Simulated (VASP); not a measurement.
A run of VASP 6.6.1 is set up as follows.

The input POSCAR:

```
Ba
1.0
   -2.5100000000      2.5100000000      2.5100000000
    2.5100000000     -2.5100000000      2.5100000000
    2.5100000000      2.5100000000     -2.5100000000
Ba
1
Direct
    0.0000000000      0.0000000000      0.0000000000
```

The input INCAR.step1:

```
SYSTEM = Ba
PREC     = Accurate       ! precision mode
ENCUT    = 520            ! plane-wave cutoff, eV
ISMEAR   = 0              ! smearing method
SIGMA    = 0.05           ! smearing width, eV
LREAL    = .FALSE.        ! projectors in reciprocal space
LASPH    = .TRUE.         ! aspherical terms in the spheres
NELM     = 100            ! most SCF steps
NBANDS   = 11             ! bands
GGA      = PE             ! functional
ALGO     = Normal         ! electronic algorithm
EDIFF    = 1E-4           ! SCF threshold, eV
LWAVE    = .TRUE.         ! write WAVECAR
LCHARG   = .FALSE.        ! write CHGCAR
```

File INCAR.step2:

```
SYSTEM = Ba
PREC     = Accurate       ! precision mode
ENCUT    = 520            ! plane-wave cutoff, eV
EDIFF    = 1E-6           ! SCF threshold, eV
ISMEAR   = 0              ! smearing method
SIGMA    = 0.05           ! smearing width, eV
LREAL    = .FALSE.        ! projectors in reciprocal space
LASPH    = .TRUE.         ! aspherical terms in the spheres
NELM     = 100            ! most SCF steps
ALGO     = Normal         ! electronic algorithm
ISIF     = 2              ! what is computed and relaxed
LWAVE    = .FALSE.        ! write WAVECAR
LCHARG   = .FALSE.        ! write CHGCAR
METAGGA  = R2SCAN         ! meta-GGA
LMIXTAU  = .TRUE.       
NBANDS   = 11             ! bands
ISTART   = 1
```

Contents of KPOINTS:

```
regular mesh
0
G
  12 12 12
  0 0 0
```

Potentials or basis: VASP PAW PBE potentials, release 64 (Ba_sv).

The run is started by

```bash
$ cat potpaw_PBE.64/Ba_sv/POTCAR > POTCAR
$ cp INCAR.step1 INCAR
$ mpirun -np 1 vasp_std > vasp.out
$ cp INCAR.step2 INCAR
$ mpirun -np 1 vasp_std > vasp.out
```

Q: Predict the band gap on the k mesh.

A: Zero (bands 5 and 6 overlap by 1.19 eV).

Q: Estimate the pressure.

A: 0.3 GPa.

Caveat: the PAW data sets were made with another functional, which shifts forces and pressure a little; spin-orbit coupling is left out, which moves the levels of the heavy elements.

Timing: the r2SCAN single point behind this took 87 s on one MPI rank of Intel Xeon 8481C. The host was shared with other jobs.
